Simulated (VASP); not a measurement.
# Al30NO48 (a cell with a defect) in VASP: single point with PBE

Aim: the single point of Al30NO48 (a cell with a defect) with PBE.

All numbers are computed with VASP 6.6.1; they aren't measurements. Logs are shortened: lines on timing, memory, paths and dates and some standing lists are left out, and cuts for length are marked.

**1. The cell of the first run**

The cell holds a defect, 79 atoms: a = 10.361 Å, b = 10.361 Å, c = 10.361 Å, α = 55.29°, β = 55.29°, γ = 55.29°.

**2. Single point, PBE, collinear spin**

Contents of INCAR:

```
SYSTEM = Al30NO48
  PREC = Accurate
  ENCUT = 520
  EDIFF = 1E-6
  ISMEAR = -1
  SIGMA = 0.01
  LREAL = Auto
  LASPH = .TRUE.
  NELM = 200
  ALGO = Normal
  ISIF = 2
  LWAVE = .FALSE.
  LCHARG = .FALSE.
  ISPIN = 2
  MAGMOM = 0 0 0 0 0 0 0 0 0 0 0 0 0 0 0 0 0 0 0 0 0 0 0 0 0 0 0 0 0 0 0 0.01 0.21 0.01 0.01 0.21 0.21 0 0 0.01 0 0.02 0.21 0 0.21 0 0.01 0 0.02 0.02 0.02 0 0.01 0.05 0 0.01 0.02 0 0 0.21 0 0 0.05 0.01 0.02 0 0.02 0.01 0 0.02 0 0.02 0.05 0 0.05 0 0 0.05 0.05
  LORBIT = 11
  NUPDOWN = 2.0
  GGA = PE
  NBANDS = 240
  NELECT = 382.0
  GGA_COMPAT = .FALSE.
```

Contents of KPOINTS:

```
regular mesh
0
G
  1 1 1
  0 0 0
```

Contents of POSCAR:

```
Al30NO48
1.0
    4.8078835219      2.7758328473      8.7484141895
   -4.8078835219      2.7758328473      8.7484141895
    0.0000000000     -5.5516656895      8.7484141911
N Al O
1 30 48
Direct
    0.3736392835      0.3743521102      0.3749264266
    0.0725921614      0.0733187862      0.0737382761
    0.1747713050      0.1754897695      0.1759630162
    0.3208905952      0.3245845658      0.8234447985
    0.4234621370      0.4270884593      0.9261796839
    0.0724696405      0.0737502465      0.5684893800
    0.1550772703      0.1770131359      0.6799334426
    0.3239144269      0.8229506875      0.3220070561
    0.4264404475      0.9257194992      0.4245240466
    0.0730184987      0.5680399085      0.0736241557
    0.1763474677      0.6794372452      0.1562730453
    0.3253448043      0.8279806405      0.8163037608
    0.4219605855      0.9328388820      0.9211353788
    0.0685370559      0.5716349147      0.5934004537
    0.1799805694      0.6749838725      0.6759972474
    0.8222507524      0.3216044171      0.3251069754
    0.9251074820      0.4240541196      0.4276129326
    0.5673350439      0.0731742795      0.0742226813
    0.6788370233      0.1557318357      0.1775117340
    0.8151600942      0.3260063055      0.8284767980
    0.9200138207      0.4226373590      0.9333717696
    0.5922878433      0.0691653455      0.5721117120
    0.6748086529      0.1806741837      0.6754407514
    0.8273124427      0.8157922889      0.3265324469
    0.9322044644      0.9206858103      0.4230987843
    0.5709769295      0.5929293285      0.0696991341
    0.6742666810      0.6755178241      0.1811462678
    0.8235466193      0.8242795623      0.8246915219
    0.9237575173      0.9244369784      0.9249369868
    0.5725165565      0.5732020393      0.5736718217
    0.6747296603      0.6753599233      0.6758863303
    0.2216582750      0.0262596221      0.3731986066
    0.4878664768      0.1078377725      0.2739805946
    0.0256144006      0.3727508828      0.2228119770
    0.3720471878      0.2223388589      0.0267630185
    0.1072214093      0.2734180974      0.4889689036
    0.2728483668      0.4885008832      0.1082773418
    0.2196165878      0.0343411499      0.8681728621
    0.4695038597      0.1278627907      0.7721136438
    0.0227472003      0.3743283477      0.7257561453
    0.3736299289      0.2432107810      0.5060766208
    0.1205306559      0.2774299662      0.9739113108
    0.2594969219      0.4751816690      0.6413490165
    0.2424403755      0.5055002471      0.3749211344
    0.4744664356      0.6408503860      0.2606532094
    0.0336712357      0.8677214632      0.2207833023
    0.3736514178      0.7252603625      0.0238725908
    0.1271874223      0.7716414404      0.4707001409
    0.2767163545      0.9734579795      0.1216482707
    0.2195874841      0.5284165385      0.8748141157
    0.4705790379      0.6274699381      0.7757327439
    0.0280534287      0.8743491660      0.7204101389
    0.3752688496      0.7223998908      0.5268204103
    0.1239884447      0.7852417424      0.9636213888
    0.2777965783      0.9769918747      0.6213019820
    0.7246052054      0.0233987975      0.3748095490
    0.9727268031      0.1212368547      0.2778932854
    0.5047526766      0.3743635405      0.2437441056
    0.8670638339      0.2202940491      0.0348047702
    0.6401582109      0.2601495589      0.4757119086
    0.7709951100      0.4702304563      0.1283429427
    0.7192397743      0.0287530330      0.8748113523
    0.9624452090      0.1246191245      0.7857996649
    0.5256458639      0.3759435392      0.7229082790
    0.8736436859      0.2202749135      0.5288962771
    0.6201255756      0.2784697337      0.9775281452
    0.7745483629      0.4712461184      0.6279771943
    0.7217542717      0.5263401164      0.3764229808
    0.9763900920      0.6207931861      0.2789677460
    0.5277307429      0.8743431149      0.2207372051
    0.8736528060      0.7199746332      0.0291976942
    0.6268009022      0.7752268394      0.4717209990
    0.7846285959      0.9631187961      0.1251306879
    0.7136593991      0.5283824569      0.8814601719
    0.9627145622      0.6240344674      0.7860227378
    0.5276955183      0.8809638317      0.7147940315
    0.8802938903      0.7143405733      0.5288434110
    0.6233566501      0.7855697762      0.9638416836
    0.7848938498      0.9633802739      0.6244698174
```

Potentials or basis: VASP PAW PBE potentials, release 64 (N, Al, O).

On the command line:

```console
$ cat potpaw_PBE.64/N/POTCAR potpaw_PBE.64/Al/POTCAR potpaw_PBE.64/O/POTCAR > POTCAR
$ mpirun -np 1 vasp_gam > vasp.out
```

OUTCAR:

```text
SYSTEM = Al30NO48
   PREC = Accurate
   ENCUT = 520
   EDIFF = 1E-6
   ISMEAR = -1
   LREAL = Auto
   LASPH = .TRUE.
   NELM = 200
   ISIF = 2
   ISPIN = 2
   LORBIT = 11
   NUPDOWN = 2.0
   GGA = PE
   NELECT = 382.0

 ion  position               nearest neighbor table
   1  0.374  0.374  0.375-  41 1.26  58 1.26  44 1.26
   2  0.073  0.073  0.074-  59 1.90  38 1.90  46 1.90  49 1.98  42 1.98  57 1.98   3 2.68  21 2.80
                            25 2.80  13 2.80  19 3.26   7 3.26  11 3.26
   3  0.175  0.175  0.176-  34 1.87  32 1.87  35 1.87  42 1.99  57 1.99  49 1.99   2 2.68   4 2.82
                            16 2.82   8 2.82   6 3.20  10 3.20  18 3.20
   4  0.321  0.325  0.823-  43 1.81  39 1.88  42 1.89  35 1.98  50 1.99  64 2.00   5 2.69  15 2.80
                             3 2.82  23 2.83  13 3.21  21 3.27
   5  0.423  0.427  0.926-  37 1.81  66 1.88  51 1.89  64 1.98  50 1.99  35 2.00   4 2.69  10 2.80
                            30 2.82  18 2.83  20 3.21  12 3.27
   6  0.072  0.074  0.568-  65 1.85  32 1.85  52 1.87  36 1.91  55 2.03  63 2.10   7 2.60  17 2.80
                             9 2.83  29 2.85   3 3.20  23 3.23  15 3.24
   7  0.155  0.177  0.680-  40 1.86  36 1.86  38 1.87  63 1.88  55 1.96  41 2.14   6 2.60  20 2.74
                            12 2.82   2 3.26  14 3.30
   8  0.324  0.823  0.322-  45 1.81  48 1.88  49 1.89  32 1.98  70 1.99  53 2.00   9 2.69  27 2.80
                             3 2.82  15 2.83  25 3.21  13 3.27
   9  0.426  0.926  0.425-  33 1.81  55 1.88  72 1.89  53 1.98  70 1.99  32 2.00   8 2.69  18 2.80
                            30 2.82   6 2.83  12 3.21  24 3.27
[... 78 lines left out ...]
  66  0.620  0.278  0.978-  20 1.85   5 1.88  19 1.96  18 2.03
[... 11 lines left out ...]
  78  0.623  0.786  0.964-  28 1.85  13 1.88  26 1.88  27 2.10
  79  0.785  0.963  0.624-  28 1.85  25 1.88  22 1.88  23 2.10

  LATTYP: Found a trigonal (rhomboedric) cell.
 ALAT       =    10.3612616407
 COS(alpha) =     0.5693617619

  Lattice vectors:

 A1 = (   4.8078835219,   2.7758328473,   8.7484141895)
 A2 = (  -4.8078835219,   2.7758328473,   8.7484141895)
 A3 = (   0.0000000000,  -5.5516656895,   8.7484141911)

Analysis of symmetry for initial positions (statically):
=====================================================================
 Subroutine PRICEL returns:
 Original cell was already a primitive cell.

 Routine SETGRP: Setting up the symmetry group for a
 trigonal (rhombohedral) supercell.

 Subroutine GETGRP returns: Found  1 space group operations
 (whereof  1 operations were pure point group operations)
 out of a pool of 12 trial point group operations.

The static configuration has the point symmetry C_1 .

Analysis of symmetry for dynamics (positions and initial velocities):
=====================================================================
 Subroutine PRICEL returns:
 Original cell was already a primitive cell.

 Routine SETGRP: Setting up the symmetry group for a
 trigonal (rhombohedral) supercell.

 Subroutine GETGRP returns: Found  1 space group operations
 (whereof  1 operations were pure point group operations)
 out of a pool of 12 trial point group operations.

The dynamic configuration has the point symmetry C_1 .

Analysis of structural, dynamic, and magnetic symmetry:
=====================================================================
 Subroutine PRICEL returns:
 Original cell was already a primitive cell.

 Routine SETGRP: Setting up the symmetry group for a
 trigonal (rhombohedral) supercell.

 Subroutine GETGRP returns: Found  1 space group operations
 (whereof  1 operations were pure point group operations)
 out of a pool of 12 trial point group operations.

The overall configuration has the point symmetry C_1 .

 Subroutine INISYM returns: Found  1 space group operations
 (whereof  1 operations are pure point group operations),
 and found     1 'primitive' translations

----------------------------------------------------------------------------------------

[... 240 lines left out ...]
   IMIX   =      4    mixing-type and parameters
     AMIX     =   0.40;   BMIX     =  1.00
     AMIX_MAG =   1.60;   BMIX_MAG =  1.00
  volume/ion in A,a.u.               =       8.87        59.84
  Fermi-wavevector in a.u.,A,eV,Ry     =   1.337478  2.527467 24.338749  1.788848
  Thomas-Fermi vector in A             =   2.466024
   LORBIT       =     11    0 simple, 1 ext, 2 COOP (PROOUT), +10 PAW based schemes
   GGA     = PE    functional components
   LHFCALC =     F    Hartree Fock is set to
   AEXX    =    0.0000 exact exchange contribution
   IVDW    =     0    specifies the selected vdW correction
   LEPSILON=     F    determine dielectric tensor
   LRPA    =     F    only Hartree local field effects (RPA)
 spin polarized calculation
  energy-cutoff  :      520.00
  volume of cell :      700.53
 maximum number of plane-waves:      9404
 NGX is ok and might be reduce to    80
   NGX = 39   NGY = 39   NGZ = 39

 number of electron     381.9999993 magnetization       2.0000011

 Free energy of the ion-electron system (eV)
  ---------------------------------------------------
  ext. energy  EPLUGINS =         0.00000000
  ---------------------------------------------------
  free energy    TOTEN  =      -584.50649408 eV

  energy without entropy =     -584.49753682  energy(sigma->0) =     -584.50201545

 E-fermi :   5.9274     XC(G=0): -11.3816

 val. band max:        5.8997073814   @ k =   0.0000   0.0000   0.0000
 cond. band min:       5.9549950180   @ k =   0.0000   0.0000   0.0000
 fundamental gap:      0.0552876366
 Fermi energy:         5.8569912738

 spin component 1

 k-point     1 :       0.0000    0.0000    0.0000
  band No.  band energies     occupation
      1     -21.9753      1.00000
      2     -16.6958      1.00000
      3     -16.6929      1.00000
      4     -13.5447      1.00000
      5     -12.6600      1.00000
      6     -12.6089      1.00000
[... 195 lines left out ...]
    202      14.4143      0.00000
    203      14.5111      0.00000
 Fermi energy:         5.9273593533

 spin component 2

 k-point     1 :       0.0000    0.0000    0.0000
  band No.  band energies     occupation
      1     -21.9762      1.00000
      2     -16.6912      1.00000
      3     -16.6883      1.00000
      4     -13.5069      1.00000
      5     -12.5962      1.00000
      6     -12.5893      1.00000
[... 195 lines left out ...]
    202      14.4174      0.00000
    203      14.5228      0.00000
 [bands above 203 left out]

------------------------ aborting loop because EDIFF is reached ----------------------------------------

  FORCE on cell =-STRESS in cart. coord.  units (eV):
  Direction    XX          YY          ZZ          XY          YZ          ZX
  --------------------------------------------------------------------------------------
  -------------------------------------------------------------------------------------
  Total       -1.5011582     -1.4990474      1.7422267     -0.0138229     -0.0042925      0.0067046
  in kB       -3.4332799     -3.4284522      3.9846247     -0.0316141     -0.0098172      0.0153341
  external PRESSURE =      -0.9590358 kB  Pullay stress =       0.0000000 kB

 VOLUME and BASIS-vectors are now :
 -----------------------------------------------------------------------------
  energy-cutoff  :      520.00
  volume of cell :      700.53
      direct lattice vectors                 reciprocal lattice vectors
     4.807883522  2.775832847  8.748414190     0.103995864  0.060042040  0.038102144
    -4.807883522  2.775832847  8.748414190    -0.103995864  0.060042040  0.038102144
     0.000000000 -5.551665690  8.748414191     0.000000000 -0.120084080  0.038102144

 POSITION                                       TOTAL-FORCE (eV/Angst)
 -----------------------------------------------------------------------------------
     -0.00343     -0.00517      9.82375        -0.005951      0.003441     -0.006705
     -0.00349     -0.00435      1.92158         0.007315     -0.000015     -0.012226
     -0.00345     -0.00462      4.60363         0.001804      0.000203      0.014255
     -0.01776     -2.77976     12.85072         0.015874     -0.003577     -0.009623
     -0.01743     -2.78085     15.54357         0.006945      0.002095      0.007402
     -0.00616     -2.75018      6.25257         0.010729     -0.003375     -0.013385
[... 71 lines left out ...]
     -0.77990     -1.43998     20.75796         0.000822      0.001002      0.003554
     -0.85814      1.38607     20.75775         0.002723     -0.005853      0.007323
 -----------------------------------------------------------------------------------
    total drift:                                0.006086     -0.003758     -0.020849

  FREE ENERGIE OF THE ION-ELECTRON SYSTEM (eV)
  ---------------------------------------------------
  free  energy   TOTEN  =      -584.5064940842 eV

  energy  without entropy=     -584.4975368219  energy(sigma->0) =     -584.50201545

 total charge

# of ion       s       p       d       tot
------------------------------------------
    1        1.197   2.620   0.000   3.817
    2        0.303   0.379   0.000   0.682
    3        0.306   0.389   0.000   0.694
    4        0.306   0.390   0.000   0.696
    5        0.306   0.390   0.000   0.696
    6        0.311   0.393   0.000   0.703
[... 71 lines left out ...]
   78        1.549   3.623   0.000   5.172
   79        1.549   3.623   0.000   5.173
--------------------------------------------------
tot         84.819 187.564   0.000 272.383

 magnetization (x)

# of ion       s       p       d       tot
------------------------------------------
    1       -0.000  -0.004   0.000  -0.005
    2       -0.000  -0.000   0.000  -0.000
    3       -0.000  -0.000   0.000  -0.000
    4       -0.001  -0.001   0.000  -0.002
    5       -0.001  -0.001   0.000  -0.002
    6       -0.001  -0.000   0.000  -0.001
[... 71 lines left out ...]
   78        0.001   0.048   0.000   0.049
   79        0.001   0.048   0.000   0.049
--------------------------------------------------
tot          0.010   1.668   0.000   1.678
```

Wall time 43 min (1 thread of Intel Xeon 8259CL, shared host); peak memory 1.4 GiB.

What came out:

| Property | Result |
| --- | --- |
| Free energy | -584.5065 eV |
| Largest force | 0.353 eV/Å |
| Net moment | 2.00 μB per cell |
| Site moments | N -0.01; Al -0.00, +0.00 (each value once); O +0.01, +0.19, +0.00, +0.02, +0.05 (each value once) μB |
| Valence electrons inside the program's atomic spheres | N 3.82; Al 0.68, 0.69, 0.70, 0.71 (each value once); O 5.17, 5.12, 5.16, 5.11, 5.18 (each value once) |

Forces on the atoms (eV/Å):
```
N   -0.006  0.003 -0.007
Al   0.007  0.000 -0.012
Al   0.002  0.000  0.014
Al   0.016 -0.004 -0.010
Al   0.007  0.002  0.007
Al   0.011 -0.003 -0.013
Al   0.016  0.013  0.029
Al  -0.012 -0.012 -0.009
Al  -0.005 -0.019  0.013
Al   0.000 -0.002 -0.010
Al   0.004 -0.016  0.031
Al   0.005  0.003 -0.011
Al  -0.001 -0.002  0.017
Al   0.002  0.021 -0.022
Al  -0.005  0.004  0.010
Al  -0.001  0.012 -0.012
Al  -0.010  0.010  0.008
Al  -0.001  0.009 -0.016
Al  -0.023  0.005  0.027
Al  -0.006  0.005 -0.010
Al  -0.001  0.006  0.010
Al  -0.026 -0.010 -0.022
Al   0.003 -0.005  0.012
Al  -0.001 -0.003 -0.010
Al  -0.001  0.002  0.013
Al   0.013 -0.014 -0.026
Al   0.004  0.003  0.010
Al   0.003  0.000 -0.016
Al   0.001  0.003  0.012
Al   0.000  0.001 -0.013
Al  -0.004 -0.001  0.011
O   -0.001 -0.005 -0.001
O   -0.010 -0.004  0.005
O   -0.004  0.001 -0.002
O    0.005  0.000 -0.002
O   -0.002  0.010  0.010
O    0.003 -0.010  0.010
O   -0.001 -0.005  0.003
O   -0.006 -0.001  0.009
O    0.000  0.001 -0.002
O    0.176 -0.302 -0.001
O   -0.005  0.003 -0.001
O    0.004  0.008 -0.008
O   -0.345  0.005 -0.002
O    0.007 -0.005 -0.003
O   -0.001  0.003  0.000
O    0.003 -0.002  0.005
O    0.003  0.009  0.004
O    0.006 -0.001  0.000
O   -0.003  0.000 -0.002
O   -0.001 -0.002 -0.001
O    0.001  0.002 -0.001
O   -0.004 -0.001 -0.001
O   -0.004 -0.001 -0.005
O    0.006  0.007 -0.004
O   -0.002  0.000  0.002
O   -0.002 -0.005 -0.002
O    0.179  0.304  0.000
O   -0.001 -0.002  0.002
O   -0.009  0.009 -0.007
O    0.002 -0.011  0.003
O   -0.003  0.000  0.000
O   -0.001 -0.001 -0.003
O    0.005 -0.003 -0.001
O    0.000 -0.003  0.000
O   -0.003  0.005 -0.001
O    0.006  0.002  0.001
O   -0.003  0.004 -0.001
O    0.002 -0.007 -0.006
O    0.001  0.002 -0.001
O    0.001 -0.007 -0.002
O   -0.001  0.002  0.000
O    0.001  0.001 -0.006
O    0.001  0.000 -0.004
O   -0.003 -0.001  0.007
O    0.005  0.001 -0.004
O    0.001 -0.005 -0.005
O    0.001  0.001  0.004
O    0.003 -0.006  0.007
```

Caveat: the k points lie up to 0.79 Å⁻¹ apart; the cell carries a net charge on a neutralising background, which shifts energy and pressure; the cell is charged against a uniform background, so pressure and absolute levels hang on convention; the total moment is fixed, so each spin has its own Fermi level.
